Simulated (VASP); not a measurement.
# BP (F-43m) in VASP: further runs

BP is run at these levels: PBE; tasks: single point.

All numbers are computed with VASP 6.6.1; they aren't measurements. Logs are shortened: lines on timing, memory, paths and dates and some standing lists are left out, and cuts for length are marked.

## (1) The cell of the first run

Symmetry: F-43m, No. 216, cubic system. Conventional cell: a = 4.548 Å, b = 4.548 Å, c = 4.548 Å, α = 90.00°, β = 90.00°, γ = 90.00°. Within 2.6 Å of B (site symmetry -43m) lie 4 P at 1.97 Å. Within 2.6 Å of P (site symmetry -43m) lie 4 B at 1.97 Å.

## (2) Single point, PBE

INCAR

```
SYSTEM = BP
PREC     = Accurate       ! precision mode
ENCUT    = 500            ! plane-wave cutoff, eV
EDIFF    = 1E-6           ! SCF threshold, eV
ISMEAR   = 0              ! smearing method
SIGMA    = 0.02           ! smearing width, eV
LREAL    = .False.        ! projectors in reciprocal space
LASPH    = .True.         ! aspherical terms in the spheres
NELM     = 120            ! most SCF steps
ALGO     = Normal         ! electronic algorithm
ISIF     = 2              ! what is computed and relaxed
LWAVE    = .False.        ! write WAVECAR
LCHARG   = .False.        ! write CHGCAR
GGA      = PE             ! functional
NBANDS   = 11             ! bands
GGA_COMPAT= .False.
```

KPOINTS

```
regular mesh
0
Gamma
  10 10 10
  0 0 0
```

POSCAR

```
BP
1.0
    0.0000000000      2.2740785098      2.2740785098
    2.2740785098      0.0000000000      2.2740785098
    2.2740785098      2.2740785098      0.0000000000
B P
1 1
Direct
    0.0000000000      0.0000000000      0.0000000000
    0.2500000000      0.2500000000      0.2500000000
```

Potentials or basis: VASP PAW PBE potentials, release 64 (B, P).

Started as:

```bash
$ cat potpaw_PBE.64/B/POTCAR potpaw_PBE.64/P/POTCAR > POTCAR
$ mpirun -np 1 vasp_std > vasp.out
```

OUTCAR:

```text
SYSTEM = BP
   PREC = Accurate
   ENCUT = 500
   EDIFF = 1E-6
   ISMEAR = 0
   LREAL = .False.
   LASPH = .True.
   NELM = 120
   ISIF = 2
   GGA = PE

 ion  position               nearest neighbor table
   1  0.000  0.000  0.000-   2 1.97   2 1.97   2 1.97   2 1.97
   2  0.250  0.250  0.250-   1 1.97   1 1.97   1 1.97   1 1.97

  LATTYP: Found a face centered cubic cell.
 ALAT       =     4.5481570196

  Lattice vectors:

 A1 = (   0.0000000000,   2.2740785098,   2.2740785098)
 A2 = (   2.2740785098,   0.0000000000,   2.2740785098)
 A3 = (   2.2740785098,   2.2740785098,   0.0000000000)

Analysis of symmetry for initial positions (statically):
=====================================================================
 Subroutine PRICEL returns:
 Original cell was already a primitive cell.

 Routine SETGRP: Setting up the symmetry group for a
 face centered cubic supercell.

 Subroutine GETGRP returns: Found 24 space group operations
 (whereof 24 operations were pure point group operations)
 out of a pool of 48 trial point group operations.

The static configuration has the point symmetry T_d .

Analysis of symmetry for dynamics (positions and initial velocities):
=====================================================================
 Subroutine PRICEL returns:
 Original cell was already a primitive cell.

 Routine SETGRP: Setting up the symmetry group for a
 face centered cubic supercell.

 Subroutine GETGRP returns: Found 24 space group operations
 (whereof 24 operations were pure point group operations)
 out of a pool of 48 trial point group operations.

The dynamic configuration has the point symmetry T_d .

 Subroutine INISYM returns: Found 24 space group operations
 (whereof 24 operations are pure point group operations),
 and found     1 'primitive' translations

----------------------------------------------------------------------------------------

                                     Primitive cell

  volume of cell :      23.5205

  direct lattice vectors                    reciprocal lattice vectors
     0.000000000  2.274078510  2.274078510    -0.219869278  0.219869278  0.219869278
     2.274078510  0.000000000  2.274078510     0.219869278 -0.219869278  0.219869278
     2.274078510  2.274078510  0.000000000     0.219869278  0.219869278 -0.219869278

  length of vectors
     3.216032670  3.216032670  3.216032670     0.380824760  0.380824760  0.380824760

  position of ions in fractional coordinates (direct lattice)
     0.000000000  0.000000000  0.000000000
     0.250000000  0.250000000  0.250000000

  ion indices of the primitive-cell ions
   primitive index   ion index
                 1           1
                 2           2

----------------------------------------------------------------------------------------

 KPOINTS: regular mesh

Automatic generation of k-mesh.
 Grid dimensions read from file:
 generate k-points for:   10   10   10

 Generating k-lattice:

  Cartesian coordinates                     Fractional coordinates (reciprocal lattice)
    -0.021986928  0.021986928  0.021986928     0.100000000  0.000000000  0.000000000
     0.021986928 -0.021986928  0.021986928     0.000000000  0.100000000  0.000000000
     0.021986928  0.021986928 -0.021986928     0.000000000  0.000000000  0.100000000

  Length of vectors
     0.038082476  0.038082476  0.038082476

  Shift w.r.t. Gamma in fractional coordinates (k-lattice)
     0.000000000  0.000000000  0.000000000

 Subroutine IBZKPT returns following result:
 ===========================================

 Found     47 irreducible k-points:

 Following reciprocal coordinates:
            Coordinates               Weight
  0.000000  0.000000  0.000000      1.000000
  0.100000  0.000000  0.000000      8.000000
  0.200000  0.000000  0.000000      8.000000
  0.300000  0.000000  0.000000      8.000000
  0.400000  0.000000  0.000000      8.000000
  0.500000  0.000000  0.000000      4.000000
[... 16 lines left out ...]
  0.300000  0.300000  0.000000      6.000000
  0.400000  0.300000  0.000000     24.000000
 [... further k-points ...]
   k-points           NKPTS =     47   k-points in BZ     NKDIM =     47   number of bands    NBANDS=     11
   number of dos      NEDOS =    301   number of ions     NIONS =      2
   total plane-waves  NPLWV =  13824
   dimension x,y,z NGX =    24 NGY =   24 NGZ =   24
   dimension x,y,z NGXF=    48 NGYF=   48 NGZF=   48
   ions per type =               1   1
   NGX,Y,Z   is equivalent  to a cutoff of  12.41, 12.41, 12.41 a.u.
   NGXF,Y,Z  is equivalent  to a cutoff of  24.81, 24.81, 24.81 a.u.
 SYSTEM =  BP
   PREC   = accura    normal or accurate (medium, high low for compatibility)
   ISTART =      0    job   : 0-new  1-cont  2-samecut
   ICHARG =      2    charge: 1-file 2-atom 10-const
   ISPIN  =      1    spin polarized calculation?
   LNONCOLLINEAR =      F non collinear calculations
   LSORBIT =      F    spin-orbit coupling
   LASPH  =      T    aspherical Exc in radial PAW
   ENCUT  =  500.0 eV  36.75 Ry    6.06 a.u.   5.86  5.86  5.86*2*pi/ulx,y,z
   NELM   =    120;   NELMIN=  2; NELMDL= -5     # of ELM steps
   EDIFF  = 0.1E-05   stopping-criterion for ELM
   LREAL  =      F    real-space projection
   EDIFFG = 0.1E-04   stopping-criterion for IOM
   NSW    =      0    number of steps for IOM
   IBRION =     -1    ionic relax: 0-MD 1-quasi-New 2-CG
   NFREE  =      0    steps in history (QN), initial steepest desc. (CG)
   ISIF   =      2    stress and relaxation
   ISYM   =      2    0-nonsym 1-usesym 2-fastsym
   POTIM  = 0.5000    time-step for ionic-motion
   TEBEG  =    0.0;   TEEND  =   0.0 temperature during run
   PSTRESS=    0.0 pullay stress
   NELECT =       8.0000    total number of electrons
   NUPDOWN=      -1.0000    fix difference up-down
   EMIN   =  10.00;   EMAX   =-10.00  energy-range for DOS
   EFERMI =   0.00;   METHOD = LEGACY
   ISMEAR =     0;   SIGMA  =   0.02  broadening in eV -4-tet -1-fermi 0-gaus
   EFERMI_NEDOS =   21; number of points for ismear=-14 and -15
   IALGO  =     38    algorithm
   IMIX   =      4    mixing-type and parameters
     AMIX     =   0.40;   BMIX     =  1.00
     AMIX_MAG =   1.60;   BMIX_MAG =  1.00
  volume/ion in A,a.u.               =      11.76        79.36
  Fermi-wavevector in a.u.,A,eV,Ry     =   1.142763  2.159508 17.767937  1.305906
  Thomas-Fermi vector in A             =   2.279460
   LORBIT       =      0    0 simple, 1 ext, 2 COOP (PROOUT), +10 PAW based schemes
   GGA     = PE    functional components
   LHFCALC =     F    Hartree Fock is set to
   AEXX    =    0.0000 exact exchange contribution
   IVDW    =     0    specifies the selected vdW correction
   LEPSILON=     F    determine dielectric tensor
   LRPA    =     F    only Hartree local field effects (RPA)
 non-spin polarized calculation
 Gauss-broadening in eV      SIGMA  =   0.02
  energy-cutoff  :      500.00
  volume of cell :       23.52
 maximum number of plane-waves:       610
   NGX = 11   NGY = 11   NGZ = 11

 number of electron       8.0000000 magnetization

 Free energy of the ion-electron system (eV)
  ---------------------------------------------------
  ext. energy  EPLUGINS =         0.00000000
  ---------------------------------------------------
  free energy    TOTEN  =       -12.93057768 eV

  energy without entropy =      -12.93057768  energy(sigma->0) =      -12.93057768

 E-fermi :   7.4774     XC(G=0): -10.8784

 val. band max:        7.3537682669   @ k =   0.0000   0.0000   0.0000
 cond. band min:       8.6021450088   @ k =   0.4000   0.4000   0.0000
 fundamental gap:      1.2483767419
 Fermi energy:         7.4773574141

 k-point     1 :       0.0000    0.0000    0.0000
  band No.  band energies     occupation
      1      -8.0469      2.00000
      2       7.3538      2.00000
      3       7.3538      2.00000
      4       7.3538      2.00000
      5      10.7447      0.00000
      6      10.7447      0.00000
      7      10.7447      0.00000
      8      14.6262      0.00000
      9      18.8215      0.00000
     10      19.4634      0.00000
     11      19.4634      0.00000

 k-point     2 :       0.1000    0.0000    0.0000
  band No.  band energies     occupation
      1      -7.8677      2.00000
      2       6.0567      2.00000
      3       7.0608      2.00000
      4       7.0608      2.00000
      5      11.1505      0.00000
      6      11.1505      0.00000
      7      11.1747      0.00000
      8      15.1542      0.00000
      9      18.7838      0.00000
     10      18.7838      0.00000
     11      19.3866      0.00000

 k-point     3 :       0.2000    0.0000    0.0000
  band No.  band energies     occupation
      1      -7.3372      2.00000
      2       3.7249      2.00000
      3       6.5046      2.00000
      4       6.5046      2.00000
      5      11.3604      0.00000
      6      11.8677      0.00000
      7      11.8677      0.00000
      8      16.3467      0.00000
      9      18.1855      0.00000
     10      18.1855      0.00000
     11      20.2443      0.00000

 k-point     4 :       0.3000    0.0000    0.0000
  band No.  band energies     occupation
      1      -6.4854      2.00000
      2       1.3771      2.00000
      3       6.0176      2.00000
      4       6.0176      2.00000
      5      11.2596      0.00000
      6      12.2002      0.00000
      7      12.2002      0.00000
      8      17.2851      0.00000
      9      18.7549      0.00000
     10      18.7549      0.00000
     11      20.4970      0.00000
[... 239 lines left out ...]
 k-point    22 :      -0.2000    0.2000    0.0000
  band No.  band energies     occupation
      1      -6.1956      2.00000
      2       2.1208      2.00000
      3       3.2081      2.00000
      4       6.1159      2.00000
      5      11.8118      0.00000
      6      12.6527      0.00000
      7      13.7119      0.00000
      8      15.6462      0.00000
      9      16.8510      0.00000
     10      20.9213      0.00000
     11      23.0707      0.00000

 k-point    23 :       0.3000    0.3000    0.0000
  band No.  band energies     occupation
      1      -5.9445      2.00000
      2       2.5281      2.00000
      3       4.1528      2.00000
      4       4.1528      2.00000
      5       8.8832      0.00000
      6      11.2669      0.00000
      7      16.1771      0.00000
      8      16.1771      0.00000
      9      20.3260      0.00000
     10      21.7085      0.00000
     11      23.8091      0.00000

 k-point    24 :       0.4000    0.3000    0.0000
  band No.  band energies     occupation
      1      -5.1250      2.00000
      2       1.2082      2.00000
      3       3.3304      2.00000
      4       3.8596      2.00000
      5       9.1706      0.00000
      6      10.9788      0.00000
      7      16.7840      0.00000
      8      16.7992      0.00000
      9      21.2763      0.00000
     10      22.5778      0.00000
     11      24.3167      0.00000

 [... further k-points ...]

------------------------ aborting loop because EDIFF is reached ----------------------------------------

  FORCE on cell =-STRESS in cart. coord.  units (eV):
  Direction    XX          YY          ZZ          XY          YZ          ZX
  --------------------------------------------------------------------------------------
  -------------------------------------------------------------------------------------
  Total       -0.0289612     -0.0289612     -0.0289612     -0.0000000      0.0000000      0.0000000
  in kB       -1.9727865     -1.9727865     -1.9727865     -0.0000000      0.0000000      0.0000000
  external PRESSURE =      -1.9727865 kB  Pullay stress =       0.0000000 kB

 VOLUME and BASIS-vectors are now :
 -----------------------------------------------------------------------------
  energy-cutoff  :      500.00
  volume of cell :       23.52
      direct lattice vectors                 reciprocal lattice vectors
     0.000000000  2.274078510  2.274078510    -0.219869278  0.219869278  0.219869278
     2.274078510  0.000000000  2.274078510     0.219869278 -0.219869278  0.219869278
     2.274078510  2.274078510  0.000000000     0.219869278  0.219869278 -0.219869278

 POSITION                                       TOTAL-FORCE (eV/Angst)
 -----------------------------------------------------------------------------------
      0.00000      0.00000      0.00000        -0.000000     -0.000000      0.000000
      1.13704      1.13704      1.13704         0.000000      0.000000     -0.000000
 -----------------------------------------------------------------------------------
    total drift:                                0.000000      0.000000      0.000000

  FREE ENERGIE OF THE ION-ELECTRON SYSTEM (eV)
  ---------------------------------------------------
  free  energy   TOTEN  =       -12.9305776804 eV

  energy  without entropy=      -12.9305776804  energy(sigma->0) =      -12.93057768
```

It took 6.6 s on 1 thread of Intel Xeon 8481C, shared host; peak memory 0.14 GiB.

What came out:

* Free energy: -12.9306 eV
* Pressure: -0.2 GPa
* Band gap on the k mesh: 1.25 eV (least direct gap 3.39 eV)

Levels at points of the mesh, in eV from the valence-band top:
```tsv
k point	band 1	band 2	band 3	band 4	band 5	band 6	band 7	band 8	band 9
(0.00, 0.00, 0.00)	-15.40	0.00	0.00	0.00	3.39	3.39	3.39	7.27	11.47
(0.50, 0.00, 0.00)	-12.10	-8.99	-1.75	-1.75	3.74	4.71	4.71	10.10	14.58
(0.50, 0.50, 0.00)	-10.58	-8.55	-4.09	-4.09	1.35	1.67	12.06	12.06	15.15
```

A k mesh can miss the band edges.

## (3) Single point, PBE

This run uses another cell than the first one, of 11.54 Å³/atom.

INCAR

```
SYSTEM = BP
  PREC = Accurate
  ENCUT = 500
  EDIFF = 1E-6
  ISMEAR = 0
  SIGMA = 0.1
  LREAL = .FALSE.
  LASPH = .TRUE.
  NELM = 120
  ALGO = Normal
  ISIF = 2
  LWAVE = .FALSE.
  LCHARG = .FALSE.
  GGA = PE
  NBANDS = 11
  GGA_COMPAT = .FALSE.
```

KPOINTS

```
regular mesh
0
G
  8 8 8
  0 0 0
```

POSCAR

```
BP
1.0
    0.0000000000      2.2600000000      2.2600000000
    2.2600000000      0.0000000000      2.2600000000
    2.2600000000      2.2600000000      0.0000000000
B P
1 1
Direct
    0.0000000000      0.0000000000      0.0000000000
    0.2500000000      0.2500000000      0.2500000000
```

Potentials or basis: VASP PAW PBE potentials, release 64 (B, P).

Started as:

```bash
$ cat potpaw_PBE.64/B/POTCAR potpaw_PBE.64/P/POTCAR > POTCAR
$ mpirun -np 1 vasp_std > vasp.out
```

OUTCAR:

```text
SYSTEM = BP
   PREC = Accurate
   ENCUT = 500
   EDIFF = 1E-6
   ISMEAR = 0
   LREAL = .FALSE.
   LASPH = .TRUE.
   NELM = 120
   ISIF = 2
   GGA = PE

 ion  position               nearest neighbor table
   1  0.000  0.000  0.000-   2 1.96   2 1.96   2 1.96   2 1.96
   2  0.250  0.250  0.250-   1 1.96   1 1.96   1 1.96   1 1.96

  LATTYP: Found a face centered cubic cell.
 ALAT       =     4.5200000000

  Lattice vectors:

 A1 = (   0.0000000000,   2.2600000000,   2.2600000000)
 A2 = (   2.2600000000,   0.0000000000,   2.2600000000)
 A3 = (   2.2600000000,   2.2600000000,   0.0000000000)

Analysis of symmetry for initial positions (statically):
=====================================================================
 Subroutine PRICEL returns:
 Original cell was already a primitive cell.

 Routine SETGRP: Setting up the symmetry group for a
 face centered cubic supercell.

 Subroutine GETGRP returns: Found 24 space group operations
 (whereof 24 operations were pure point group operations)
 out of a pool of 48 trial point group operations.

The static configuration has the point symmetry T_d .

Analysis of symmetry for dynamics (positions and initial velocities):
[... 171 lines left out ...]
      4       7.5757      2.00000
      5      10.9936      0.00000
      6      10.9936      0.00000
      7      10.9936      0.00000
      8      15.1321      0.00000
      9      19.1690      0.00000
     10      19.7379      0.00000
     11      19.7379      0.00000
[... 309 lines left out ...]
 k-point    24 :      -0.3750    0.2500    0.1250
  band No.  band energies     occupation
      1      -3.9563      2.00000
      2      -0.9479      2.00000
      3       3.0112      2.00000
      4       4.4242      2.00000
      5      11.7683      0.00000
      6      12.8152      0.00000
      7      15.9615      0.00000
      8      17.4404      0.00000
      9      18.0835      0.00000
     10      22.0764      0.00000
     11      24.5218      0.00000

 [... further k-points ...]

------------------------ aborting loop because EDIFF is reached ----------------------------------------

  FORCE on cell =-STRESS in cart. coord.  units (eV):
  Direction    XX          YY          ZZ          XY          YZ          ZX
  --------------------------------------------------------------------------------------
  -------------------------------------------------------------------------------------
  Total        0.4223815      0.4223815      0.4223815      0.0000000      0.0000000     -0.0000000
  in kB       29.3129902     29.3129902     29.3129902      0.0000000      0.0000000     -0.0000000
  external PRESSURE =      29.3129902 kB  Pullay stress =       0.0000000 kB

 VOLUME and BASIS-vectors are now :
 -----------------------------------------------------------------------------
  energy-cutoff  :      500.00
  volume of cell :       23.09
      direct lattice vectors                 reciprocal lattice vectors
     0.000000000  2.260000000  2.260000000    -0.221238938  0.221238938  0.221238938
     2.260000000  0.000000000  2.260000000     0.221238938 -0.221238938  0.221238938
     2.260000000  2.260000000  0.000000000     0.221238938  0.221238938 -0.221238938

 POSITION                                       TOTAL-FORCE (eV/Angst)
 -----------------------------------------------------------------------------------
      0.00000      0.00000      0.00000        -0.000000      0.000000     -0.000000
      1.13000      1.13000      1.13000         0.000000     -0.000000      0.000000
 -----------------------------------------------------------------------------------
    total drift:                                0.000000      0.000000      0.000000

  FREE ENERGIE OF THE ION-ELECTRON SYSTEM (eV)
  ---------------------------------------------------
  free  energy   TOTEN  =       -12.9248553264 eV

  energy  without entropy=      -12.9248553264  energy(sigma->0) =      -12.92485533
```

OSZICAR:

```text
N       E                     dE             d eps       ncg     rms          rms(c)
DAV:   1     0.903148149070E+01    0.90315E+01   -0.38769E+03   646   0.643E+02
DAV:   2    -0.130830567682E+02   -0.22115E+02   -0.20619E+02   870   0.107E+02
DAV:   3    -0.136566561439E+02   -0.57360E+00   -0.57276E+00   805   0.155E+01
DAV:   4    -0.136587825795E+02   -0.21264E-02   -0.21262E-02   737   0.112E+00
DAV:   5    -0.136587937526E+02   -0.11173E-04   -0.11173E-04   775   0.793E-02    0.733E+00
DAV:   6    -0.130269769604E+02    0.63182E+00   -0.14243E+00   713   0.519E+00    0.395E+00
DAV:   7    -0.129323024428E+02    0.94675E-01   -0.24486E-01   797   0.246E+00    0.134E+00
DAV:   8    -0.129243292964E+02    0.79731E-02   -0.27202E-02   745   0.942E-01    0.198E-01
DAV:   9    -0.129246473095E+02   -0.31801E-03   -0.70978E-04   727   0.181E-01    0.129E-01
DAV:  10    -0.129248435684E+02   -0.19626E-03   -0.24622E-04   717   0.986E-02    0.286E-02
DAV:  11    -0.129248543645E+02   -0.10796E-04   -0.11966E-05   810   0.226E-02    0.347E-02
DAV:  12    -0.129248553264E+02   -0.96188E-06   -0.48331E-06   704   0.107E-02
   1 F= -.12924855E+02 E0= -.12924855E+02  d E =-.243744E-10
```

stdout:

```text
POSCAR found type information on POSCAR B P
 POSCAR found :  2 types and       2 ions
 scaLAPACK will be used
 LDA part: xc-table for (Slater+PW92), standard interpolation
 POSCAR, INCAR and KPOINTS ok, starting setup
 FFT: planning ... GRIDC
 FFT: planning ... GRID_SOFT
 FFT: planning ... GRID
 WAVECAR not read
 entering main loop
```

It took 3.7 s on 1 thread of Intel Xeon 8481C, shared host; peak memory 0.13 GiB.

Results:

```
Free energy            : -12.9249 eV
Pressure               : 2.9 GPa
Band gap on the k mesh : 1.25 eV (least direct gap 3.42 eV)
```

Levels at points of the mesh, in eV from the valence-band top:
```tsv
k point	band 1	band 2	band 3	band 4	band 5	band 6	band 7	band 8
(0.00, 0.00, 0.00)	-15.57	0.00	0.00	0.00	3.42	3.42	3.42	7.56
(0.50, 0.00, 0.00)	-12.20	-9.12	-1.77	-1.77	3.85	4.72	4.72	10.17
(0.50, 0.50, 0.00)	-10.65	-8.65	-4.16	-4.16	1.31	1.65	12.24	12.24
```

A k mesh can miss the band edges.
